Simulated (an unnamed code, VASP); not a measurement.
## Two plane-wave programs on CdS

```
CELL_PARAMETERS angstrom
3.81651 0.00000 0.00000
0.00000 5.39700 0.00000
0.00000 0.00000 3.81626
ATOMIC_POSITIONS crystal
Cd 0.50000 0.50000 0.24994
Cd 0.00000 0.00000 0.75006
S 0.50000 0.00000 0.25002
S 0.00000 0.50000 0.74998
```

Alike in both runs: functional PBEsol; k mesh 10 × 8 × 10; occupations gaussian, width 0.01 eV; no spin polarisation.

The unnamed code relaxed the structure, and its values are those at the end. VASP's run is a single point on that final structure, the one shown.

|  | VASP | unnamed code |
| --- | --- | --- |
| version | VASP 6.6.1 | unnamed code |
| potentials or method | VASP PAW PBE potentials, release 64 (Cd, S) | scalar-relativistic, plane waves, PAW |
| plane-wave cutoff (eV) | 500 | 420 |
| valence electrons in the cell | 36 | 52 |

|  | VASP | unnamed code | unnamed code less VASP |
| --- | --- | --- | --- |
| gap on the k mesh at the Fermi level (eV) | 0.12 | 0.13 | +0.006 |
| least direct gap on the mesh (eV) | 0.96 | 0.99 | +0.029 |
| pressure (GPa) | 0.5 | 0.0 | -0.53 |

VASP's potentials were made for PBE, not for PBEsol. VASP's potentials hold 36 valence electrons a cell and the unnamed code's 52, so a difference there can come from the potentials and not from the codes.

Cost of the runs:

- unnamed code: 40 s of wall time on 2 threads of an Intel Xeon 6975P-C (Granite Rapids), started by `dft run input.yaml --threads 2 --pin off --max-ram 5120MiB --backend cpu --events-out ev --progress --plain --runs-dir out`.

Each run was timed once on a shared host, so it is rough. The unnamed code's time covers its whole relaxation, of 5 steps. The unnamed code was a development build. These times show the scale of the cost.
